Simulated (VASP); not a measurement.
Write the native input for VASP 6.6.1 that does the following.

```yaml
Task: electric field gradients
Functional: LDA
Potentials_or_basis: VASP PAW LDA potentials, release 64 (Hf_pv)
Cutoff: 400 eV
k_mesh: 13 × 13 × 13
Occupations: fermi-dirac, width 0.03 eV
Spin: no spin polarisation
Dipole_correction: no
Further_INCAR_settings: ALGO = Normal; EDIFF = 1e-08; NBANDS = 11
```

The structure of Hf lies in POSCAR:

```
Hf
1.0
   -0.0444000000      2.1978000000      2.1978000000
    2.1978000000     -0.0444000000      2.1978000000
    2.1978000000      2.1978000000     -0.0444000000
Hf
1
Direct
    0.0000000000      0.0000000000      0.0000000000
```

This cell differs from its parent crystal: equal xy, yz and zx shear strains of -2 %.

One way to write it, as run:

INCAR

```
SYSTEM = Hf
PREC = Accurate ; ENCUT = 400
EDIFF = 1E-8 ; ISMEAR = -1
SIGMA = 0.03 ; LREAL = .FALSE.
LASPH = .TRUE. ; NELM = 120
ALGO = Normal ; ISIF = 2
LWAVE = .FALSE. ; LCHARG = .FALSE.
LEFG = .TRUE. ; NBANDS = 11
GGA_COMPAT = .FALSE.
```

KPOINTS

```
Automatic mesh
0
G
  13 13 13
  0 0 0
```

Potentials or basis: VASP PAW LDA potentials, release 64 (Hf_pv).

Launch:

```console
$ cat potpaw_LDA.64/Hf_pv/POTCAR > POTCAR
$ mpirun -np 1 vasp_std > vasp.out
```

It gave:

- Pressure: -5.5 GPa
- Band gap on the k mesh: zero (bands 5 and 6 overlap by 1.86 eV)
- Largest electric field gradient by atom: Hf +41.3 V/Å²

Caveat: the cell differs from its parent crystal (equal xy, yz and zx shear strains of -2 %); the cell stands under tension; without QUAD_EFG the Cq values of the log hold for a quadrupole moment of 1 mb, not for the nuclei; spin-orbit coupling is left out, which moves the levels of the heavy elements.

Wall time 27 s on 1 thread of Intel Xeon 8481C, with other jobs on the host, peak memory 0.15 GiB.
